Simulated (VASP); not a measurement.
Runs of VASP 6.6.1 on Ge. Symmetry: I4/mmm, No. 139, tetragonal system. Conventional cell: a = 3.217 Å, b = 3.217 Å, c = 3.746 Å, α = 90.00°, β = 90.00°, γ = 90.00°. Within 3.9 Å of Ge (site symmetry 4/mmm) lie 14 Ge at 2.95 to 3.75 Å. 

```csv
task,level,k mesh,cutoff (eV),smearing,grid for exact exchange (PRECFOCK),share of exact exchange,gap on the mesh (eV),pressure (GPa)
single point,r2SCANh,6 × 6 × 6,520,fermi-dirac 0.05 eV,Normal,0.1,none,-2.0
single point,PBE,12 × 12 × 12,500,gaussian 0.023 eV,-,-,none,0.7
single point,PBE,12 × 12 × 12,500,gaussian 0.021 eV,-,-,none,0.7
single point,PBE,12 × 12 × 12,500,gaussian 0.03 eV,-,-,none,0.7
single point,r2SCAN0,6 × 6 × 6,520,fermi-dirac 0.05 eV,Normal,0.25,none,-2.9
electric field gradients,PBE,12 × 12 × 12,410,fermi-dirac 0.05 eV,-,-,none,(a)
```

Alike in all rows: potentials or basis VASP PAW PBE potentials, release 64 (Ge_d); no spin polarisation; cell as given.

Question: Estimate the missing entries.

Answer: (a) 0.2.

Caveats: some runs use coarse meshes; the PAW data sets were made with another functional, which shifts forces and pressure a little (at least some runs).

A k mesh can miss the band edges, and the runs leave out spin-orbit coupling on Ge.

A gap of «none» marks levels without a gap at the run's occupations.

Timing: 6 timed runs behind this took 13 s to 22 min of wall time each (median 20 s), on one MPI rank of AMD EPYC 9R45 (Zen 5) or Intel Xeon 8481C. Of these: PBE single point (3 runs), 13 to 19 s each; r2SCANh single point, 20 min; r2SCAN0 single point, 22 min. Launch command: `mpirun -np 1 vasp_std > vasp.out`. The times give a sense of scale, and aren't a controlled comparison. The hosts were shared, so the times are rough.
